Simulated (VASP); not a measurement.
# Rh (I4/mmm) in VASP: single point with r2SCAN

Aim: the single point of Rh with r2SCAN.

All numbers are computed with VASP 6.6.1; they aren't measurements. Logs are shortened: lines on timing, memory, paths and dates and some standing lists are left out, and cuts for length are marked.

### 1 The cell of the first run

Symmetry: I4/mmm, No. 139, tetragonal system. Conventional cell: a = 2.768 Å, b = 2.768 Å, c = 3.732 Å, α = 90.00°, β = 90.00°, γ = 90.00°. Within 4.0 Å of Rh (site symmetry 4/mmm) lie 18 Rh at 2.70 to 3.91 Å.

### 2 Single point, r2SCAN (biaxial strain in the a-b plane: +3.0 %)

Contents of POSCAR:

```
Rh
1.0
    1.9569708547      1.9569708547      0.0000000000
   -1.9569708547      1.9569708547      0.0000000000
    0.0000000000      0.0000000000      3.7315444259
Rh
2
Direct
    0.0000000000      0.0000000000      0.0000000000
    0.5000000000      0.5000000000      0.5000000000
```

Contents of INCAR.step1:

```
ALGO = Normal
EDIFF = 1E-4
ENCUT = 520
GGA = PE
ISMEAR = 0
LASPH = T
LCHARG = F
LREAL = F
LWAVE = T
NBANDS = 22
NELM = 60
PREC = Accurate
SIGMA = 0.1
```

Contents of INCAR.step2:

```
ALGO = Normal
EDIFF = 1E-6
ENCUT = 520
ISIF = 2
ISMEAR = 0
ISTART = 1
LASPH = T
LCHARG = T
LELF = T
LMIXTAU = T
LREAL = F
LVHAR = T
LWAVE = F
METAGGA = R2SCAN
NBANDS = 22
NELM = 60
PREC = Accurate
SIGMA = 0.1
```

Contents of KPOINTS:

```
k-points
0
Gamma
  20 20 14
```

Potentials or basis: VASP PAW PBE potentials, release 64 (Rh_pv).

Launch:

```sh
cat potpaw_PBE.64/Rh_pv/POTCAR > POTCAR
cp INCAR.step1 INCAR
mpirun -np 1 vasp_std > vasp.out
cp INCAR.step2 INCAR
mpirun -np 1 vasp_std > vasp.out
```

OUTCAR:

```text
EDIFF = 1E-6
   ENCUT = 520
   ISIF = 2
   ISMEAR = 0
   ISTART = 1
   LASPH = T
   LREAL = F
   METAGGA = R2SCAN
   NELM = 60
   PREC = Accurate

 ion  position               nearest neighbor table
   1  0.000  0.000  0.000-   2 2.70   2 2.70   2 2.70   2 2.70   2 2.70   2 2.70   2 2.70   2 2.70

   2  0.500  0.500  0.500-   1 2.70   1 2.70   1 2.70   1 2.70   1 2.70   1 2.70   1 2.70   1 2.70

  LATTYP: Found a simple tetragonal cell.
 ALAT       =     2.7675747239
 C/A-ratio  =     1.3483084643

  Lattice vectors:

 A1 = (   1.9569708547,   1.9569708547,   0.0000000000)
 A2 = (  -1.9569708547,   1.9569708547,   0.0000000000)
 A3 = (   0.0000000000,   0.0000000000,   3.7315444259)

Analysis of symmetry for initial positions (statically):
=====================================================================
 Subroutine PRICEL returns following result:

  LATTYP: Found a body centered tetragonal cell.
 ALAT       =     2.7675747239
 C/A-ratio  =     1.3483084643

  Lattice vectors:

 A1 = (   0.0000000000,  -1.9569708547,  -1.8657722129)
 A2 = (   0.0000000000,   1.9569708547,  -1.8657722130)
 A3 = (   1.9569708547,   0.0000000000,   1.8657722130)

   2 primitive cells build up your supercell.

 Routine SETGRP: Setting up the symmetry group for a
 simple tetragonal supercell.

 Subroutine GETGRP returns: Found 16 space group operations
 (whereof 16 operations were pure point group operations)
 out of a pool of 16 trial point group operations.

The static configuration has the point symmetry D_4h.

Analysis of symmetry for dynamics (positions and initial velocities):
=====================================================================
 Subroutine PRICEL returns following result:

  LATTYP: Found a body centered tetragonal cell.
 ALAT       =     2.7675747239
 C/A-ratio  =     1.3483084643

  Lattice vectors:

 A1 = (   0.0000000000,  -1.9569708547,  -1.8657722129)
 A2 = (   0.0000000000,   1.9569708547,  -1.8657722130)
 A3 = (   1.9569708547,   0.0000000000,   1.8657722130)

   2 primitive cells build up your supercell.

 Routine SETGRP: Setting up the symmetry group for a
 simple tetragonal supercell.

 Subroutine GETGRP returns: Found 16 space group operations
 (whereof 16 operations were pure point group operations)
 out of a pool of 16 trial point group operations.

The dynamic configuration has the point symmetry D_4h.

 Subroutine INISYM returns: Found 16 space group operations
 (whereof 16 operations are pure point group operations),
 and found     2 'primitive' translations

----------------------------------------------------------------------------------------

                                     Primitive cell

  volume of cell :      14.2908

  direct lattice vectors                    reciprocal lattice vectors
     0.000000000 -1.956970855 -1.865772213     0.255496907 -0.255496907 -0.267985554
     0.000000000  1.956970855 -1.865772213     0.255496907  0.255496907 -0.267985554
     1.956970855  0.000000000  1.865772213     0.510993814  0.000000000  0.000000000

  length of vectors
     2.703856667  2.703856667  2.703856667     0.449859529  0.449859529  0.510993814

  position of ions in fractional coordinates (direct lattice)
     0.000000000  0.000000000  0.000000000

  ion indices of the primitive-cell ions
   primitive index   ion index
                 1           1

----------------------------------------------------------------------------------------

 KPOINTS: k-points

Automatic generation of k-mesh.
 Grid dimensions read from file:
 generate k-points for:   20   20   14

 Generating k-lattice:

  Cartesian coordinates                     Fractional coordinates (reciprocal lattice)
     0.012774845  0.012774845  0.000000000     0.050000000  0.000000000  0.000000000
    -0.012774845  0.012774845  0.000000000     0.000000000  0.050000000  0.000000000
     0.000000000  0.000000000  0.019141825     0.000000000  0.000000000  0.071428571

  Length of vectors
     0.018066360  0.018066360  0.019141825

  Shift w.r.t. Gamma in fractional coordinates (k-lattice)
     0.000000000  0.000000000  0.000000000

 Subroutine IBZKPT returns following result:
 ===========================================

 Found    528 irreducible k-points:

 Following reciprocal coordinates:
            Coordinates               Weight
  0.000000  0.000000  0.000000      1.000000
  0.050000  0.000000  0.000000      4.000000
  0.100000  0.000000  0.000000      4.000000
  0.150000  0.000000  0.000000      4.000000
  0.200000  0.000000  0.000000      4.000000
  0.250000  0.000000  0.000000      4.000000
[... 16 lines left out ...]
  0.150000  0.100000  0.000000      8.000000
  0.200000  0.100000  0.000000      8.000000
 [... further k-points ...]
   k-points           NKPTS =    528   k-points in BZ     NKDIM =    528   number of bands    NBANDS=     22
   number of dos      NEDOS =    301   number of ions     NIONS =      2
   total plane-waves  NPLWV =  16128
   dimension x,y,z NGX =    24 NGY =   24 NGZ =   28
   dimension x,y,z NGXF=    48 NGYF=   48 NGZF=   56
   ions per type =               2
   NGX,Y,Z   is equivalent  to a cutoff of  14.42, 14.42, 12.47 a.u.
   NGXF,Y,Z  is equivalent  to a cutoff of  28.83, 28.83, 24.95 a.u.
 SYSTEM =  unknown system
   PREC   = accura    normal or accurate (medium, high low for compatibility)
   ISTART =      1    job   : 0-new  1-cont  2-samecut
   ICHARG =      0    charge: 1-file 2-atom 10-const
   ISPIN  =      1    spin polarized calculation?
   LNONCOLLINEAR =      F non collinear calculations
   LSORBIT =      F    spin-orbit coupling
   LASPH  =      T    aspherical Exc in radial PAW
   ENCUT  =  520.0 eV  38.22 Ry    6.18 a.u.   5.15  5.15  6.94*2*pi/ulx,y,z
   NELM   =     60;   NELMIN=  2; NELMDL=  0     # of ELM steps
   EDIFF  = 0.1E-05   stopping-criterion for ELM
   LREAL  =      F    real-space projection
   EDIFFG = 0.1E-04   stopping-criterion for IOM
   NSW    =      0    number of steps for IOM
   IBRION =     -1    ionic relax: 0-MD 1-quasi-New 2-CG
   NFREE  =      0    steps in history (QN), initial steepest desc. (CG)
   ISIF   =      2    stress and relaxation
   ISYM   =      2    0-nonsym 1-usesym 2-fastsym
   POTIM  = 0.5000    time-step for ionic-motion
   TEBEG  =    0.0;   TEEND  =   0.0 temperature during run
   PSTRESS=    0.0 pullay stress
   NELECT =      30.0000    total number of electrons
   NUPDOWN=      -1.0000    fix difference up-down
   EMIN   =  10.00;   EMAX   =-10.00  energy-range for DOS
   EFERMI =   0.00;   METHOD = LEGACY
   ISMEAR =     0;   SIGMA  =   0.10  broadening in eV -4-tet -1-fermi 0-gaus
   EFERMI_NEDOS =   21; number of points for ismear=-14 and -15
   IALGO  =     38    algorithm
   IMIX   =      4    mixing-type and parameters
     AMIX     =   0.40;   BMIX     =  1.00
     AMIX_MAG =   1.60;   BMIX_MAG =  1.00
  volume/ion in A,a.u.               =      14.29        96.44
  Fermi-wavevector in a.u.,A,eV,Ry     =   1.663743  3.144018 37.661464  2.768039
  Thomas-Fermi vector in A             =   2.750407
   LORBIT       =      0    0 simple, 1 ext, 2 COOP (PROOUT), +10 PAW based schemes
   METAGGA = R2SCAN    functional components
   LHFCALC =     F    Hartree Fock is set to
   AEXX    =    0.0000 exact exchange contribution
   IVDW    =     0    specifies the selected vdW correction
   LEPSILON=     F    determine dielectric tensor
   LRPA    =     F    only Hartree local field effects (RPA)
 non-spin polarized calculation
 Gauss-broadening in eV      SIGMA  =   0.10
  energy-cutoff  :      520.00
  volume of cell :       28.58
 maximum number of plane-waves:       792
 NGX is ok and might be reduce to    24

 number of electron      30.0000004 magnetization

 Free energy of the ion-electron system (eV)
  ---------------------------------------------------
  ext. energy  EPLUGINS =         0.00000000
  ---------------------------------------------------
  free energy    TOTEN  =       -48.22121473 eV

  energy without entropy =      -48.20749622  energy(sigma->0) =      -48.21435548

 E-fermi :  11.0306     XC(G=0): -14.9149

 val. band max:       11.0283969271   @ k =   0.3500   0.3000   0.1429
 cond. band min:      11.0365264918   @ k =   0.5000   0.4000   0.1429
 fundamental gap:      0.0081295647
 Fermi energy:        11.0306163667

 k-point     1 :       0.0000    0.0000    0.0000
  band No.  band energies     occupation
      1     -37.3121      2.00000
      2     -36.9766      2.00000
      3     -36.9766      2.00000
      4     -36.6853      2.00000
      5     -36.6853      2.00000
      6     -36.6550      2.00000
[... 14 lines left out ...]
     21      24.3282      0.00000
     22      27.8141      0.00000

 k-point     2 :       0.0500    0.0000    0.0000
  band No.  band energies     occupation
      1     -37.3074      2.00000
      2     -36.9826      2.00000
      3     -36.9742      2.00000
      4     -36.6950      2.00000
      5     -36.6864      2.00000
      6     -36.6583      2.00000
[... 14 lines left out ...]
     21      24.3953      0.00000
     22      27.9078      0.00000

 k-point     3 :       0.1000    0.0000    0.0000
  band No.  band energies     occupation
      1     -37.2936      2.00000
      2     -36.9997      2.00000
      3     -36.9671      2.00000
      4     -36.7233      2.00000
      5     -36.6899      2.00000
      6     -36.6684      2.00000
[... 14 lines left out ...]
     21      24.7741      0.00000
     22      28.1761      0.00000
[... 476 lines left out ...]
 k-point    23 :       0.1500    0.1000    0.0000
  band No.  band energies     occupation
      1     -37.2542      2.00000
      2     -37.0338      2.00000
      3     -36.9623      2.00000
      4     -36.7906      2.00000
      5     -36.7133      2.00000
      6     -36.6967      2.00000
[... 14 lines left out ...]
     21      24.6040      0.00000
     22      28.4906      0.00000

 k-point    24 :       0.2000    0.1000    0.0000
  band No.  band energies     occupation
      1     -37.2249      2.00000
      2     -37.0648      2.00000
      3     -36.9487      2.00000
      4     -36.8448      2.00000
      5     -36.7225      2.00000
      6     -36.7184      2.00000
[... 14 lines left out ...]
     21      25.1002      0.00000
     22      28.4906      0.00000

 [... further k-points ...]

------------------------ aborting loop because EDIFF is reached ----------------------------------------

  FORCE on cell =-STRESS in cart. coord.  units (eV):
  Direction    XX          YY          ZZ          XY          YZ          ZX
  --------------------------------------------------------------------------------------
  -------------------------------------------------------------------------------------
  Total       -2.2210959     -2.2210959     -0.4213972      0.0000000     -0.0000000     -0.0000000
  in kB     -124.5060806   -124.5060806    -23.6219020      0.0000000     -0.0000000     -0.0000000
  external PRESSURE =     -90.8780211 kB  Pullay stress =       0.0000000 kB

 VOLUME and BASIS-vectors are now :
 -----------------------------------------------------------------------------
  energy-cutoff  :      520.00
  volume of cell :       28.58
      direct lattice vectors                 reciprocal lattice vectors
     1.956970855  1.956970855  0.000000000     0.255496907  0.255496907  0.000000000
    -1.956970855  1.956970855  0.000000000    -0.255496907  0.255496907  0.000000000
     0.000000000  0.000000000  3.731544426     0.000000000  0.000000000  0.267985554

 POSITION                                       TOTAL-FORCE (eV/Angst)
 -----------------------------------------------------------------------------------
      0.00000      0.00000      0.00000        -0.000000     -0.000000      0.000000
      0.00000      1.95697      1.86577         0.000000      0.000000     -0.000000
 -----------------------------------------------------------------------------------
    total drift:                               -0.000000      0.000000     -0.000000

  FREE ENERGIE OF THE ION-ELECTRON SYSTEM (eV)
  ---------------------------------------------------
  free  energy   TOTEN  =       -48.2212147340 eV

  energy  without entropy=      -48.2074962195  energy(sigma->0) =      -48.21435548
```

Wall time 7.3 min (1 thread of Intel Xeon Platinum 8488C (Sapphire Rapids), shared host); peak memory 0.36 GiB.

Results:

```yaml
Free_energy: -48.2212 eV
Pressure: -9.1 GPa
Band_gap_on_the_k_mesh: zero (bands 15 and 16 overlap by 2.69 eV)
```

Stress tensor (GPa, compression positive):
```
-12.45   0.00   0.00
  0.00 -12.45   0.00
  0.00   0.00  -2.36
```

Caveat: the cell differs from its parent crystal (biaxial strain in the a-b plane: +3.0 %); the stress differs along the axes, from -12 to -2 GPa; the PAW data sets were made with another functional, which shifts forces and pressure a little.
